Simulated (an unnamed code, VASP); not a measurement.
TePb in VASP and in the unnamed code

The input POSCAR:

```
TePb
1.0
    0.0000000000      3.2270013417      3.2270013417
    3.2270013417      0.0000000000      3.2270013417
    3.2270013417      3.2270013417      0.0000000000
Pb Te
1 1
Direct
    0.5000000000      0.5000000000      0.5000000000
    0.0000000000      0.0000000000      0.0000000000
```

The input INCAR.step1:

```
  PREC = Accurate
  ENCUT = 520
  EDIFF = 1E-5
  ISMEAR = 0
  SIGMA = 0.05
  LREAL = F
  LASPH = T
  NELM = 100
  ALGO = Normal
  ISIF = 2
  LWAVE = T
  LCHARG = F
  GGA = PE
  NBANDS = 17
```

INCAR.step2

```
  PREC = Accurate
  ENCUT = 520
  EDIFF = 1E-6
  ISMEAR = 0
  SIGMA = 0.05
  LREAL = F
  LASPH = T
  NELM = 100
  ALGO = Normal
  ISIF = 2
  LWAVE = F
  LCHARG = F
  GGA = PE
  LHFCALC = T
  AEXX = 0.25
  HFSCREEN = 0.6
  PRECFOCK = Normal
  ISTART = 1
  NBANDS = 17
```

Contents of KPOINTS:

```
regular mesh
0
Gamma
  4 4 4
```

Input for the unnamed code:

```yaml
crystal:
  lattice:
    - [0.0, 3.2270013417, 3.2270013417]
    - [3.2270013417, 0.0, 3.2270013417]
    - [3.2270013417, 3.2270013417, 0.0]
  atoms:
    - { symbol: Pb, position: [0.5, 0.5, 0.5] }
    - { symbol: Te, position: [0.0, 0.0, 0.0] }
basis:
  ecutwfc: 420
  ecutrho_ratio: 4
kpoints:
  mp_grid: { grid: [4, 4, 4] }
hamiltonian:
  xc: { preset: hse06, exx: { coeff: 0.25, omega: 0.6 } }
scf:
  occupations: { method: gaussian, width: 0.05 }
  n_extra_bands: 9
output:
  forces: true
  stress: true
  eigenvalues: true
  populations: true
  dos: { projected: true, de: 0.02 }
  write_density: true
  write_potential: true
  elf: true
  volumetric_format: npy
```

Alike in both runs: task single point; functional PBE-based screened hybrid with a share of 0.25 of exact exchange and HFSCREEN = 0.6; k mesh 4 × 4 × 4; occupations gaussian, width 0.05 eV; no spin polarisation.

|  | VASP | unnamed code |
| --- | --- | --- |
| version | VASP 6.6.1 | unnamed code |
| potentials or method | VASP PAW PBE potentials, release 64 (Pb_d, Te) | scalar-relativistic, plane waves, PAW |
| plane-wave cutoff (eV) | 520 | 420 |
| valence electrons in the cell | 20 | 30 |

The unnamed code gave:

```
gap on the k mesh at the Fermi level (eV) : 0.82
least direct gap on the mesh (eV)         : 0.82
pressure (GPa)                            : 1.8
```

Task: Which values does VASP return?

Result: gap on the k mesh at the Fermi level (eV): 0.78; least direct gap on the mesh (eV): 0.78; pressure (GPa): 1.6.

VASP's potentials were made for PBE, not for PBE-based screened hybrid. VASP's potentials hold 20 valence electrons a cell and the unnamed code's 30, so a difference there can come from the potentials and not from the codes. The unnamed code's warnings: stress exchange threshold loose, stress scf threshold loose.

The k mesh is coarse, so the values compare programs but aren't converged. Spin-orbit coupling is off throughout.

Run times:

|  | VASP | unnamed code |
| --- | --- | --- |
| wall time | not given | 9.8 s |
| run on | 1 core | 4 threads |
| processor | Intel Xeon Platinum 8259CL (Skylake/Cascade Lake) | Arm Neoverse V1 |
| launch command | `mpirun -np 1 vasp_std > vasp.out` | `dft run input.yaml --threads 4 --pin off --max-ram 8192MiB --backend cpu --events-out ev --progress --plain --runs-dir out` |

Each run was timed once on a shared host, so it is rough. A time includes anything else that the run computed. The unnamed code was a development build.
